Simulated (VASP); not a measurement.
# C (Fd-3m) in VASP: notebook

C is run at these levels: PBE+D3(BJ); tasks: relaxation of cell and atoms, single point.

Everything below comes from runs of VASP 6.6.1. Logs are shortened: lines on timing, memory, paths and dates and some standing lists are left out, and cuts for length are marked.

## (1) The cell of the first run

The structure is cubic, space group Fd-3m (No. 227). Conventional cell: a = 3.551 Å, b = 3.551 Å, c = 3.551 Å, α = 90.00°, β = 90.00°, γ = 90.00°. C (site symmetry -43m) has 4 C at 1.54 Å within 2.0 Å.

## (2) Relaxation of cell and atoms, PBE+D3(BJ), target pressure 0.96 GPa, at which the enthalpy is minimised

INCAR

```
SYSTEM = C
PREC = Accurate ; ENCUT = 600
EDIFF = 1E-7 ; ISMEAR = 0
SIGMA = 0.02 ; LREAL = .False.
LASPH = .True. ; NELM = 120
ALGO = Normal ; ISIF = 3
LWAVE = .False. ; LCHARG = .False.
GGA = PE ; IVDW = 12
IBRION = 2 ; NSW = 70
EDIFFG = -0.004 ; PSTRESS = 9.6
GGA_COMPAT = .False. ; NELMIN = 4
```

KPOINTS

```
Automatic mesh
0
Gamma
  18 18 18
  0 0 0
```

POSCAR

```
C
1.0
    0.0000000000      1.7752584796      1.7752584796
    1.7752584796      0.0000000000      1.7752584796
    1.7752584796      1.7752584796      0.0000000000
C
2
Direct
    0.0000000000      0.0000000000      0.0000000000
    0.2500000000      0.2500000000      0.2500000000
```

Potentials or basis: VASP PAW PBE potentials, release 64 (C).

Started as:

```sh
cat potpaw_PBE.64/C/POTCAR > POTCAR
mpirun -np 1 vasp_std > vasp.out
```

OUTCAR:

```text
SYSTEM = C
   PREC = Accurate
   ENCUT = 600
   EDIFF = 1E-7
   ISMEAR = 0
   LREAL = .False.
   LASPH = .True.
   NELM = 120
   ISIF = 3
   GGA = PE
   IVDW = 12
   IBRION = 2
   NSW = 70
   EDIFFG = -0.004
   PSTRESS = 9.6
   NELMIN = 4
 IVDW          = 12

 ion  position               nearest neighbor table
   1  0.000  0.000  0.000-   2 1.54   2 1.54   2 1.54   2 1.54
   2  0.250  0.250  0.250-   1 1.54   1 1.54   1 1.54   1 1.54

  LATTYP: Found a face centered cubic cell.
 ALAT       =     3.5505169592

  Lattice vectors:

 A1 = (   0.0000000000,   1.7752584796,   1.7752584796)
 A2 = (   1.7752584796,   0.0000000000,   1.7752584796)
 A3 = (   1.7752584796,   1.7752584796,   0.0000000000)

Analysis of symmetry for initial positions (statically):
=====================================================================
 Subroutine PRICEL returns:
 Original cell was already a primitive cell.

 Routine SETGRP: Setting up the symmetry group for a
 face centered cubic supercell.

 Subroutine GETGRP returns: Found 48 space group operations
 (whereof 24 operations were pure point group operations)
 out of a pool of 48 trial point group operations.

The static configuration has the point symmetry T_d .
 The point group associated with its full space group is O_h .

Analysis of symmetry for dynamics (positions and initial velocities):
=====================================================================
 Subroutine PRICEL returns:
 Original cell was already a primitive cell.

 Routine SETGRP: Setting up the symmetry group for a
 face centered cubic supercell.

 Subroutine GETGRP returns: Found 48 space group operations
 (whereof 24 operations were pure point group operations)
 out of a pool of 48 trial point group operations.

The dynamic configuration has the point symmetry T_d .
 The point group associated with its full space group is O_h .

 Subroutine INISYM returns: Found 48 space group operations
 (whereof 24 operations are pure point group operations),
 and found     1 'primitive' translations

----------------------------------------------------------------------------------------

                                     Primitive cell

  volume of cell :      11.1896

  direct lattice vectors                    reciprocal lattice vectors
     0.000000000  1.775258480  1.775258480    -0.281649126  0.281649126  0.281649126
     1.775258480  0.000000000  1.775258480     0.281649126 -0.281649126  0.281649126
     1.775258480  1.775258480  0.000000000     0.281649126  0.281649126 -0.281649126

  length of vectors
     2.510594619  2.510594619  2.510594619     0.487830597  0.487830597  0.487830597

  position of ions in fractional coordinates (direct lattice)
     0.000000000  0.000000000  0.000000000
     0.250000000  0.250000000  0.250000000

  ion indices of the primitive-cell ions
   primitive index   ion index
                 1           1
                 2           2

----------------------------------------------------------------------------------------

 KPOINTS: Automatic mesh

Automatic generation of k-mesh.
 Grid dimensions read from file:
 generate k-points for:   18   18   18

 Generating k-lattice:

  Cartesian coordinates                     Fractional coordinates (reciprocal lattice)
    -0.015647174  0.015647174  0.015647174     0.055555556  0.000000000  0.000000000
     0.015647174 -0.015647174  0.015647174     0.000000000  0.055555556  0.000000000
     0.015647174  0.015647174 -0.015647174     0.000000000  0.000000000  0.055555556

  Length of vectors
     0.027101700  0.027101700  0.027101700

  Shift w.r.t. Gamma in fractional coordinates (k-lattice)
     0.000000000  0.000000000  0.000000000

 Subroutine IBZKPT returns following result:
 ===========================================

 Found    195 irreducible k-points:

 Following reciprocal coordinates:
            Coordinates               Weight
  0.000000  0.000000  0.000000      1.000000
  0.055556  0.000000  0.000000      8.000000
  0.111111  0.000000  0.000000      8.000000
  0.166667  0.000000  0.000000      8.000000
  0.222222  0.000000  0.000000      8.000000
  0.277778  0.000000  0.000000      8.000000
[... 16 lines left out ...]
 -0.277778  0.055556  0.000000     24.000000
 -0.222222  0.055556  0.000000     24.000000
 [... further k-points ...]
   k-points           NKPTS =    195   k-points in BZ     NKDIM =    195   number of bands    NBANDS=      8
   number of dos      NEDOS =    301   number of ions     NIONS =      2
   total plane-waves  NPLWV =   8000
   dimension x,y,z NGX =    20 NGY =   20 NGZ =   20
   dimension x,y,z NGXF=    40 NGYF=   40 NGZF=   40
   ions per type =               2
   NGX,Y,Z   is equivalent  to a cutoff of  13.24, 13.24, 13.24 a.u.
   NGXF,Y,Z  is equivalent  to a cutoff of  26.49, 26.49, 26.49 a.u.
 SYSTEM =  C
   PREC   = accura    normal or accurate (medium, high low for compatibility)
   ISTART =      0    job   : 0-new  1-cont  2-samecut
   ICHARG =      2    charge: 1-file 2-atom 10-const
   ISPIN  =      1    spin polarized calculation?
   LNONCOLLINEAR =      F non collinear calculations
   LSORBIT =      F    spin-orbit coupling
   LASPH  =      T    aspherical Exc in radial PAW
   ENCUT  =  600.0 eV  44.10 Ry    6.64 a.u.   5.01  5.01  5.01*2*pi/ulx,y,z
   NELM   =    120;   NELMIN=  4; NELMDL= -5     # of ELM steps
   EDIFF  = 0.1E-06   stopping-criterion for ELM
   LREAL  =      F    real-space projection
   EDIFFG = -.4E-02   stopping-criterion for IOM
   NSW    =     70    number of steps for IOM
   IBRION =      2    ionic relax: 0-MD 1-quasi-New 2-CG
   NFREE  =      1    steps in history (QN), initial steepest desc. (CG)
   ISIF   =      3    stress and relaxation
   ISYM   =      2    0-nonsym 1-usesym 2-fastsym
   POTIM  = 0.5000    time-step for ionic-motion
   TEBEG  =    0.0;   TEEND  =   0.0 temperature during run
   PSTRESS=    9.6 pullay stress
   NELECT =       8.0000    total number of electrons
   NUPDOWN=      -1.0000    fix difference up-down
   EMIN   =  10.00;   EMAX   =-10.00  energy-range for DOS
   EFERMI =   0.00;   METHOD = LEGACY
   ISMEAR =     0;   SIGMA  =   0.02  broadening in eV -4-tet -1-fermi 0-gaus
   EFERMI_NEDOS =   21; number of points for ismear=-14 and -15
   IALGO  =     38    algorithm
   IMIX   =      4    mixing-type and parameters
     AMIX     =   0.40;   BMIX     =  1.00
     AMIX_MAG =   1.60;   BMIX_MAG =  1.00
  volume/ion in A,a.u.               =       5.59        37.76
  Fermi-wavevector in a.u.,A,eV,Ry     =   1.463861  2.766297 29.155783  2.142890
  Thomas-Fermi vector in A             =   2.579906
   LORBIT       =      0    0 simple, 1 ext, 2 COOP (PROOUT), +10 PAW based schemes
   GGA     = PE    functional components
   LHFCALC =     F    Hartree Fock is set to
   AEXX    =    0.0000 exact exchange contribution
   IVDW    =    12    specifies the selected vdW correction
   LEPSILON=     F    determine dielectric tensor
   LRPA    =     F    only Hartree local field effects (RPA)
 conjugate gradient relaxation of ions
 non-spin polarized calculation
 Gauss-broadening in eV      SIGMA  =   0.02
  energy-cutoff  :      600.00
  volume of cell :       11.19
 maximum number of plane-waves:       388
   NGX =  9   NGY =  9   NGZ =  9

--------------------------------------- Ionic step        1  -------------------------------------------

 number of electron       7.9999999 magnetization

 Free energy of the ion-electron system (eV)
  ---------------------------------------------------
  ext. energy  EPLUGINS =         0.00000000
  ---------------------------------------------------
  free energy    TOTEN  =       -18.18472817 eV

  energy without entropy =      -18.18472817  energy(sigma->0) =      -18.18472817

 E-fermi :  10.0317     XC(G=0): -13.3195

 val. band max:        9.9273591342   @ k =   0.0000   0.0000   0.0000
 cond. band min:      14.1054390525   @ k =   0.3889   0.3889   0.0000
 fundamental gap:      4.1780799183
 Fermi energy:        10.0316723567

 k-point     1 :       0.0000    0.0000    0.0000
  band No.  band energies     occupation
      1     -11.7338      2.00000
      2       9.9274      2.00000
      3       9.9274      2.00000
      4       9.9274      2.00000
      5      15.5553      0.00000
      6      15.5553      0.00000
      7      15.5553      0.00000
      8      23.5736      0.00000

 k-point     2 :       0.0556    0.0000    0.0000
  band No.  band energies     occupation
      1     -11.6476      2.00000
      2       9.3307      2.00000
      3       9.7736      2.00000
      4       9.7736      2.00000
      5      15.7560      0.00000
      6      15.7560      0.00000
      7      15.9240      0.00000
      8      23.6423      0.00000
[... 317 lines left out ...]
  FREE ENERGIE OF THE ION-ELECTRON SYSTEM (eV)
  ---------------------------------------------------
  free  energy   TOTEN  =       -18.5729792877 eV

  energy  without entropy=      -18.5729792877  energy(sigma->0) =      -18.57297929

  enthalpy is  TOTEN    =       -18.5054296444 eV   P V=        0.0675496433

--------------------------------------- Ionic step        3  -------------------------------------------

 number of electron       7.9999999 magnetization

 Free energy of the ion-electron system (eV)
  ---------------------------------------------------
  ext. energy  EPLUGINS =         0.00000000
  ---------------------------------------------------
  free energy    TOTEN  =       -18.18638769 eV

  energy without entropy =      -18.18638769  energy(sigma->0) =      -18.18638769

 E-fermi :   9.9747     XC(G=0): -13.3029

 val. band max:        9.8793460550   @ k =   0.0000   0.0000   0.0000
 cond. band min:      14.0503445935   @ k =   0.3889   0.3889   0.0000
 fundamental gap:      4.1709985385
 Fermi energy:         9.9747049581

 k-point     1 :       0.0000    0.0000    0.0000
  band No.  band energies     occupation
      1     -11.7372      2.00000
      2       9.8793      2.00000
      3       9.8793      2.00000
      4       9.8793      2.00000
      5      15.4982      0.00000
      6      15.4982      0.00000
      7      15.4982      0.00000
      8      23.4496      0.00000

 k-point     2 :       0.0556    0.0000    0.0000
  band No.  band energies     occupation
      1     -11.6513      2.00000
      2       9.2843      2.00000
      3       9.7262      2.00000
      4       9.7262      2.00000
      5      15.6981      0.00000
      6      15.6981      0.00000
      7      15.8649      0.00000
      8      23.5195      0.00000
[... 268 lines left out ...]
 POSITION                                       TOTAL-FORCE (eV/Angst)
 -----------------------------------------------------------------------------------
      0.00000      0.00000      0.00000        -0.000000     -0.000000     -0.000000
      0.88860      0.88860      0.88860         0.000000      0.000000      0.000000
 -----------------------------------------------------------------------------------
    total drift:                                0.000000      0.000000      0.000000

  FREE ENERGIE OF THE ION-ELECTRON SYSTEM (eV)
  ---------------------------------------------------
  free  energy   TOTEN  =       -18.5729688185 eV

  energy  without entropy=      -18.5729688185  energy(sigma->0) =      -18.57296882

  enthalpy is  TOTEN    =       -18.5057015664 eV   P V=        0.0672672521

 reached required accuracy - stopping structural energy minimisation
```

Run time: 24 s. Hardware: 1 thread of Intel Xeon 8481C, shared host; peak memory 0.14 GiB.

Results:

* Free energy: -18.5730 eV
* Relaxed volume: 5.61 Å³/atom
* Relaxed cell: a = 2.513 Å, b = 2.513 Å, c = 2.513 Å, α = 60.00°, β = 60.00°, γ = 60.00°
* Space group after relaxing (to 0.1 Å): Fd-3m (No. 227)
* Energy change on relaxing (the run minimises the enthalpy): -0.2 meV/atom
* Ionic steps: 3
* Pressure after relaxing: 1.0 GPa
* Band gap on the k mesh: 4.17 eV (least direct gap 5.62 eV)
* Dispersion energy per atom: -0.193 eV

Step by step:
| step | energy change (eV) | largest force (eV/Å) | pressure (GPa) | volume (Å³) |
| --- | --- | --- | --- | --- |
| 1 | 0.0000 | 0.0000 | 2.44 | 11.19 |
| 2 | -0.0004 | 0.0000 | -0.88 | 11.27 |
| 3 | -0.0004 | 0.0000 | 0.97 | 11.23 |

Final structure:
```yaml
crystal:
  lattice:
    - [0.00000, 1.77721, 1.77721]
    - [1.77721, 0.00000, 1.77721]
    - [1.77721, 1.77721, 0.00000]
  atoms:
    - { symbol: C, position: [0.00000, 0.00000, 0.00000] }
    - { symbol: C, position: [0.25000, 0.25000, 0.25000] }
```

Levels at points of the mesh, in eV from the valence-band top:
```csv
k point,band 1,band 2,band 3,band 4,band 5,band 6,band 7,band 8
"(0.00, 0.00, 0.00)",-21.62,0.00,0.00,0.00,5.62,5.62,5.62,13.57
"(0.50, 0.00, 0.00)",-15.78,-13.49,-2.83,-2.83,8.50,8.50,8.99,15.79
"(0.50, 0.50, 0.00)",-12.84,-12.84,-6.36,-6.36,4.78,4.78,16.96,16.96
```

Caveat: the cell is relaxed towards a set pressure, so the run minimises the enthalpy, not the energy. A k mesh can miss the band edges.

(Continued in part 2 of 3.)
